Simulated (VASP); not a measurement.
## SiC: single point with PBE+D3(BJ)

The system is SiC, a slab with vacuum.

```
CELL_PARAMETERS angstrom
3.09127 0.00000 0.00000
-1.54564 2.67712 0.00000
0.00000 0.00000 18.20000
ATOMIC_POSITIONS crystal
Si 0.00000 0.00000 0.60504
C 0.66667 0.33333 0.60532
```

```
Program                : VASP 6.6.1
Task                   : single point
Functional             : PBE
Dispersion             : D3(BJ)
Potentials or basis    : VASP PAW PBE potentials, release 64 (Si, C)
Cutoff                 : 520 eV
k mesh                 : 12 × 12 × 1
Occupations            : gaussian, width 0.04 eV
Spin                   : no spin polarisation
Dipole correction      : yes
Further INCAR settings : ALGO = Normal; EDIFF = 1e-06; NBANDS = 11; NELMDL = -8
```

```json
{
  "Largest force": "0.028 eV/Å",
  "Band gap on the k mesh": "2.55 eV (least direct gap 2.57 eV)",
  "Dispersion energy per atom": "-0.122 eV"
}
```

Forces in eV/Å, atoms in the order of the input:
```
Si   0.000  0.000  0.028
C    0.000  0.000 -0.028
```

Levels at points of the mesh, in eV from the valence-band top:
| k point | band 1 | band 2 | band 3 | band 4 | band 5 | band 6 | band 7 | band 8 | band 9 |
| --- | --- | --- | --- | --- | --- | --- | --- | --- | --- |
| (0.00, 0.00, 0.00) | -13.70 | -3.78 | -1.33 | -1.33 | 3.07 | 4.74 | 5.10 | 6.02 | 6.39 |
| (0.50, 0.00, 0.00) | -10.74 | -7.88 | -2.85 | -0.70 | 2.55 | 3.87 | 8.02 | 9.14 | 9.45 |

Run time: 85 s on 1 thread of Intel Xeon 8259CL (shared host), peak memory 0.28 GiB.
